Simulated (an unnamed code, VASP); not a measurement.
## One calculation of CdSiN2, two programs

```
CELL_PARAMETERS angstrom
2.96551 0.00000 0.00000
-1.48275 2.56821 0.00000
0.00000 0.00000 5.46483
ATOMIC_POSITIONS crystal
Cd 0.33333 0.66667 0.01965
Si 0.66667 0.33333 0.51794
N 0.33333 0.66667 0.40622
N 0.66667 0.33333 0.80619
```

Change from the starting cell: hydrostatic strain -4.9%.

Alike in both runs: task single point; functional HSE06; k mesh 6 × 6 × 4; no spin polarisation.

```csv
,VASP,unnamed code
version,VASP 6.6.1,unnamed code
potentials or method,"VASP PAW PBE potentials, release 64 (Cd, Si, N)","plane waves, PAW"
plane-wave cutoff (eV),520,420
occupations,"gaussian, width 0.01 eV",fixed
valence electrons in the cell,26,34
```

VASP gave:

```
gap on the k mesh at the Fermi level (eV)                     : 1.29
pressure (GPa)                                                : 34.2
traceless stress, the component that is largest in VASP (GPa) : 6.44
rms of the force components (eV/Å)                            : 0.077
```

Problem. Which values does the unnamed code return?

Solution. gap on the k mesh at the Fermi level (eV): 1.33; pressure (GPa): 32.3; traceless stress, the component that is largest in VASP (GPa): 6.33; rms of the force components (eV/Å): 0.082.

Atom by atom the forces differ by 0.108 eV/Å (rms over components). Both programs put the cell under a high pressure, so it lies far from rest at this level. VASP's potentials hold 26 valence electrons a cell and the unnamed code's 34, so a difference there can come from the potentials and not from the codes. The unnamed code's warnings: stress exchange threshold loose, stress scf threshold loose.
